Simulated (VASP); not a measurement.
# FeNi (Fm-3m) in VASP: single point with PBE

Aim: the single point of FeNi with PBE.

Everything below comes from runs of VASP 6.6.1. Logs are shortened: lines on timing, memory, paths and dates and some standing lists are left out, and cuts for length are marked.

### 1 The cell of the first run

Symmetry: Fm-3m, No. 225, cubic system. The conventional cell has a = 4.397 Å, b = 4.397 Å, c = 4.397 Å, α = 90.00°, β = 90.00°, γ = 90.00°. Within 2.9 Å of Fe (site symmetry m-3m) lie 6 Ni at 2.20 Å. Within 2.9 Å of Ni (site symmetry m-3m) lie 6 Fe at 2.20 Å.

### 2 Single point, PBE, collinear spin, ferromagnetic start

INCAR

```
SYSTEM = FeNi
PREC = Accurate
ENCUT = 520
EDIFF = 1E-6
ISMEAR = 0
SIGMA = 0.1
LREAL = .False.
LASPH = .True.
NELM = 150
ALGO = Normal
ISIF = 2
LWAVE = .False.
LCHARG = .False.
ISPIN = 2
MAGMOM = 4 2
LORBIT = 11
LMAXMIX = 4
GGA = PE
NBANDS = 20
```

KPOINTS

```
Automatic mesh
0
Gamma
  6 6 6
  0 0 0
```

POSCAR

```
FeNi
1.0
    0.0000000000      2.1985235700      2.1985235700
    2.1985235700      0.0000000000      2.1985235700
    2.1985235700      2.1985235700      0.0000000000
Fe Ni
1 1
Direct
    0.0000000000      0.0000000000      0.0000000000
    0.5000000000      0.5000000000      0.5000000000
```

Potentials or basis: VASP PAW PBE potentials, release 64 (Fe, Ni).

Launch:

```sh
> cat potpaw_PBE.64/Fe/POTCAR potpaw_PBE.64/Ni/POTCAR > POTCAR
> mpirun -np 1 vasp_std > vasp.out
```

OUTCAR:

```text
SYSTEM = FeNi
   PREC = Accurate
   ENCUT = 520
   EDIFF = 1E-6
   ISMEAR = 0
   LREAL = .False.
   LASPH = .True.
   NELM = 150
   ISIF = 2
   ISPIN = 2
   LORBIT = 11
   GGA = PE

 ion  position               nearest neighbor table
   1  0.000  0.000  0.000-   2 2.20   2 2.20   2 2.20   2 2.20   2 2.20   2 2.20
   2  0.500  0.500  0.500-   1 2.20   1 2.20   1 2.20   1 2.20   1 2.20   1 2.20

  LATTYP: Found a face centered cubic cell.
 ALAT       =     4.3970471400

  Lattice vectors:

 A1 = (   0.0000000000,   2.1985235700,   2.1985235700)
 A2 = (   2.1985235700,   0.0000000000,   2.1985235700)
 A3 = (   2.1985235700,   2.1985235700,   0.0000000000)

Analysis of symmetry for initial positions (statically):
=====================================================================
 Subroutine PRICEL returns:
 Original cell was already a primitive cell.

 Routine SETGRP: Setting up the symmetry group for a
 face centered cubic supercell.

 Subroutine GETGRP returns: Found 48 space group operations
 (whereof 48 operations were pure point group operations)
 out of a pool of 48 trial point group operations.

The static configuration has the point symmetry O_h .

Analysis of symmetry for dynamics (positions and initial velocities):
=====================================================================
 Subroutine PRICEL returns:
 Original cell was already a primitive cell.

 Routine SETGRP: Setting up the symmetry group for a
 face centered cubic supercell.

 Subroutine GETGRP returns: Found 48 space group operations
 (whereof 48 operations were pure point group operations)
 out of a pool of 48 trial point group operations.

The dynamic configuration has the point symmetry O_h .

Analysis of structural, dynamic, and magnetic symmetry:
=====================================================================
 Subroutine PRICEL returns:
 Original cell was already a primitive cell.

 Routine SETGRP: Setting up the symmetry group for a
 face centered cubic supercell.

 Subroutine GETGRP returns: Found 48 space group operations
 (whereof 48 operations were pure point group operations)
 out of a pool of 48 trial point group operations.

The overall configuration has the point symmetry O_h .

 Subroutine INISYM returns: Found 48 space group operations
 (whereof 48 operations are pure point group operations),
 and found     1 'primitive' translations

----------------------------------------------------------------------------------------

                                     Primitive cell

  volume of cell :      21.2532

  direct lattice vectors                    reciprocal lattice vectors
     0.000000000  2.198523570  2.198523570    -0.227425353  0.227425353  0.227425353
     2.198523570  0.000000000  2.198523570     0.227425353 -0.227425353  0.227425353
     2.198523570  2.198523570  0.000000000     0.227425353  0.227425353 -0.227425353

  length of vectors
     3.109181850  3.109181850  3.109181850     0.393912267  0.393912267  0.393912267

  position of ions in fractional coordinates (direct lattice)
     0.000000000  0.000000000  0.000000000
     0.500000000  0.500000000  0.500000000

  ion indices of the primitive-cell ions
   primitive index   ion index
                 1           1
                 2           2

----------------------------------------------------------------------------------------

 KPOINTS: Automatic mesh

Automatic generation of k-mesh.
 Grid dimensions read from file:
 generate k-points for:    6    6    6

 Generating k-lattice:

  Cartesian coordinates                     Fractional coordinates (reciprocal lattice)
    -0.037904226  0.037904226  0.037904226     0.166666667  0.000000000  0.000000000
     0.037904226 -0.037904226  0.037904226     0.000000000  0.166666667  0.000000000
     0.037904226  0.037904226 -0.037904226     0.000000000  0.000000000  0.166666667

  Length of vectors
     0.065652045  0.065652045  0.065652045

  Shift w.r.t. Gamma in fractional coordinates (k-lattice)
     0.000000000  0.000000000  0.000000000

 Subroutine IBZKPT returns following result:
 ===========================================

 Found     16 irreducible k-points:

 Following reciprocal coordinates:
            Coordinates               Weight
  0.000000  0.000000  0.000000      1.000000
  0.166667  0.000000  0.000000      8.000000
  0.333333  0.000000  0.000000      8.000000
  0.500000  0.000000  0.000000      4.000000
  0.166667  0.166667  0.000000      6.000000
  0.333333  0.166667  0.000000     24.000000
[... 8 lines left out ...]
 -0.333333  0.333333  0.166667     24.000000
 -0.333333  0.500000  0.166667     12.000000
   k-points           NKPTS =     16   k-points in BZ     NKDIM =     16   number of bands    NBANDS=     20
   number of dos      NEDOS =    301   number of ions     NIONS =      2
   total plane-waves  NPLWV =  13824
   dimension x,y,z NGX =    24 NGY =   24 NGZ =   24
   dimension x,y,z NGXF=    48 NGYF=   48 NGZF=   48
   ions per type =               1   1
   NGX,Y,Z   is equivalent  to a cutoff of  12.83, 12.83, 12.83 a.u.
   NGXF,Y,Z  is equivalent  to a cutoff of  25.67, 25.67, 25.67 a.u.
 SYSTEM =  FeNi
   PREC   = accura    normal or accurate (medium, high low for compatibility)
   ISTART =      0    job   : 0-new  1-cont  2-samecut
   ICHARG =      2    charge: 1-file 2-atom 10-const
   ISPIN  =      2    spin polarized calculation?
   LNONCOLLINEAR =      F non collinear calculations
   LSORBIT =      F    spin-orbit coupling
   LASPH  =      T    aspherical Exc in radial PAW
   ENCUT  =  520.0 eV  38.22 Ry    6.18 a.u.   5.78  5.78  5.78*2*pi/ulx,y,z
   NELM   =    150;   NELMIN=  2; NELMDL= -5     # of ELM steps
   EDIFF  = 0.1E-05   stopping-criterion for ELM
   LREAL  =      F    real-space projection
   EDIFFG = 0.1E-04   stopping-criterion for IOM
   NSW    =      0    number of steps for IOM
   IBRION =     -1    ionic relax: 0-MD 1-quasi-New 2-CG
   NFREE  =      0    steps in history (QN), initial steepest desc. (CG)
   ISIF   =      2    stress and relaxation
   ISYM   =      2    0-nonsym 1-usesym 2-fastsym
   POTIM  = 0.5000    time-step for ionic-motion
   TEBEG  =    0.0;   TEEND  =   0.0 temperature during run
   PSTRESS=    0.0 pullay stress
   NELECT =      18.0000    total number of electrons
   NUPDOWN=      -1.0000    fix difference up-down
   EMIN   =  10.00;   EMAX   =-10.00  energy-range for DOS
   EFERMI =   0.00;   METHOD = LEGACY
   ISMEAR =     0;   SIGMA  =   0.10  broadening in eV -4-tet -1-fermi 0-gaus
   EFERMI_NEDOS =   21; number of points for ismear=-14 and -15
   IALGO  =     38    algorithm
   IMIX   =      4    mixing-type and parameters
     AMIX     =   0.40;   BMIX     =  1.00
     AMIX_MAG =   1.60;   BMIX_MAG =  1.00
  volume/ion in A,a.u.               =      10.63        71.71
  Fermi-wavevector in a.u.,A,eV,Ry     =   1.548904  2.927004 32.641792  2.399104
  Thomas-Fermi vector in A             =   2.653788
   LORBIT       =     11    0 simple, 1 ext, 2 COOP (PROOUT), +10 PAW based schemes
   GGA     = PE    functional components
   LHFCALC =     F    Hartree Fock is set to
   AEXX    =    0.0000 exact exchange contribution
   IVDW    =     0    specifies the selected vdW correction
   LEPSILON=     F    determine dielectric tensor
   LRPA    =     F    only Hartree local field effects (RPA)
 spin polarized calculation
 Gauss-broadening in eV      SIGMA  =   0.10
  energy-cutoff  :      520.00
  volume of cell :       21.25
 maximum number of plane-waves:       588
   NGX = 11   NGY = 11   NGZ = 11

 number of electron      18.0000008 magnetization       3.4306198

 Free energy of the ion-electron system (eV)
  ---------------------------------------------------
  ext. energy  EPLUGINS =         0.00000000
  ---------------------------------------------------
  free energy    TOTEN  =       -11.90290599 eV

  energy without entropy =      -11.89164490  energy(sigma->0) =      -11.89727544

 E-fermi :   8.7479     XC(G=0): -13.3362

 val. band max:        8.7353417065   @ k =   0.1667   0.0000   0.0000
 cond. band min:       8.7633722887   @ k =   0.3333   0.0000   0.0000
 fundamental gap:      0.0280305823
 Fermi energy:         8.7479412439

 spin component 1

 k-point     1 :       0.0000    0.0000    0.0000
  band No.  band energies     occupation
      1      -0.7937      1.00000
      2       3.5200      1.00000
      3       3.5200      1.00000
      4       3.6705      1.00000
      5       3.6705      1.00000
      6       3.6705      1.00000
[... 12 lines left out ...]
     19      29.9300      0.00000
     20      29.9300      0.00000
[... 323 lines left out ...]
 k-point    16 :      -0.3333    0.5000    0.1667
  band No.  band energies     occupation
      1       2.9281      1.00000
      2       4.0220      1.00000
      3       4.4071      1.00000
      4       4.5423      1.00000
      5       4.9318      1.00000
      6       6.4301      1.00000
[... 12 lines left out ...]
     19      36.5361      0.00000
     20      39.0193      0.00000
 Fermi energy:         8.7479412439

 spin component 2

 k-point     1 :       0.0000    0.0000    0.0000
  band No.  band energies     occupation
      1      -0.5550      1.00000
      2       4.5989      1.00000
      3       4.5992      1.00000
      4       5.1090      1.00000
      5       5.1090      1.00000
      6       5.1093      1.00000
[... 12 lines left out ...]
     19      30.5222      0.00000
     20      30.5222      0.00000
[... 323 lines left out ...]
 k-point    16 :      -0.3333    0.5000    0.1667
  band No.  band energies     occupation
      1       4.1254      1.00000
      2       4.9593      1.00000
      3       5.4359      1.00000
      4       5.5983      1.00000
      5       5.9375      1.00000
      6       7.4240      1.00000
[... 12 lines left out ...]
     19      36.5428      0.00000
     20      39.0649      0.00000

------------------------ aborting loop because EDIFF is reached ----------------------------------------

  FORCE on cell =-STRESS in cart. coord.  units (eV):
  Direction    XX          YY          ZZ          XY          YZ          ZX
  --------------------------------------------------------------------------------------
  -------------------------------------------------------------------------------------
  Total        6.6528236      6.6528236      6.6528236     -0.0000000      0.0000000      0.0000000
  in kB      501.5257264    501.5257264    501.5257264     -0.0000000      0.0000000      0.0000000
  external PRESSURE =     501.5257264 kB  Pullay stress =       0.0000000 kB

 VOLUME and BASIS-vectors are now :
 -----------------------------------------------------------------------------
  energy-cutoff  :      520.00
  volume of cell :       21.25
      direct lattice vectors                 reciprocal lattice vectors
     0.000000000  2.198523570  2.198523570    -0.227425353  0.227425353  0.227425353
     2.198523570  0.000000000  2.198523570     0.227425353 -0.227425353  0.227425353
     2.198523570  2.198523570  0.000000000     0.227425353  0.227425353 -0.227425353

 POSITION                                       TOTAL-FORCE (eV/Angst)
 -----------------------------------------------------------------------------------
      0.00000      0.00000      0.00000         0.000000     -0.000000      0.000000
      2.19852      2.19852      2.19852        -0.000000      0.000000     -0.000000
 -----------------------------------------------------------------------------------
    total drift:                                0.000000     -0.000000      0.000000

  FREE ENERGIE OF THE ION-ELECTRON SYSTEM (eV)
  ---------------------------------------------------
  free  energy   TOTEN  =       -11.9029059897 eV

  energy  without entropy=      -11.8916448951  energy(sigma->0) =      -11.89727544

 total charge

# of ion       s       p       d       tot
------------------------------------------
    1        0.548   0.554   6.356   7.458
    2        0.643   0.591   8.476   9.710
--------------------------------------------------
tot          1.191   1.145  14.832  17.168

 magnetization (x)

# of ion       s       p       d       tot
------------------------------------------
    1        0.020   0.008   2.624   2.652
    2       -0.011  -0.012   0.765   0.743
--------------------------------------------------
tot          0.010  -0.004   3.390   3.395
```

It took 15 s on 1 thread of Intel Xeon Platinum 8375C at 2.90GHz (Ice Lake), shared host; peak memory 0.15 GiB.

What came out:

- Free energy: -11.9029 eV
- Pressure: 50.2 GPa
- Net moment: 3.43 μB per cell
- Site moments: Fe +2.65; Ni +0.74 μB
- Valence electrons inside the program's atomic spheres: Fe 7.46; Ni 9.71

Levels at points of the mesh, in eV from the Fermi level:
Spin up:
| k point | band 9 | band 10 | band 11 | band 12 | band 13 | band 14 |
| --- | --- | --- | --- | --- | --- | --- |
| (0.00, 0.00, 0.00) | -0.89 | 0.55 | 0.55 | 13.29 | 13.42 | 13.42 |
| (0.50, 0.00, 0.00) | -2.28 | -2.28 | -0.56 | -0.07 | 14.20 | 14.20 |
| (0.50, 0.50, 0.00) | -1.99 | -0.76 | 0.47 | 4.67 | 5.38 | 5.38 |
Spin down:
| k point | band 3 | band 4 | band 5 | band 6 | band 7 | band 8 | band 9 | band 10 | band 11 | band 12 |
| --- | --- | --- | --- | --- | --- | --- | --- | --- | --- | --- |
| (0.00, 0.00, 0.00) | -4.15 | -3.64 | -3.64 | -3.64 | 1.42 | 1.42 | 1.42 | 2.19 | 2.19 | 13.12 |
| (0.50, 0.00, 0.00) | -2.57 | -2.57 | -1.56 | -1.56 | -1.35 | -1.35 | 0.12 | 0.49 | 0.49 | 2.23 |
| (0.50, 0.50, 0.00) | -3.50 | -2.90 | -1.84 | -1.33 | -1.33 | 0.93 | 0.93 | 1.43 | 2.14 | 5.68 |

Caveat: the k points lie up to 0.41 Å⁻¹ apart.
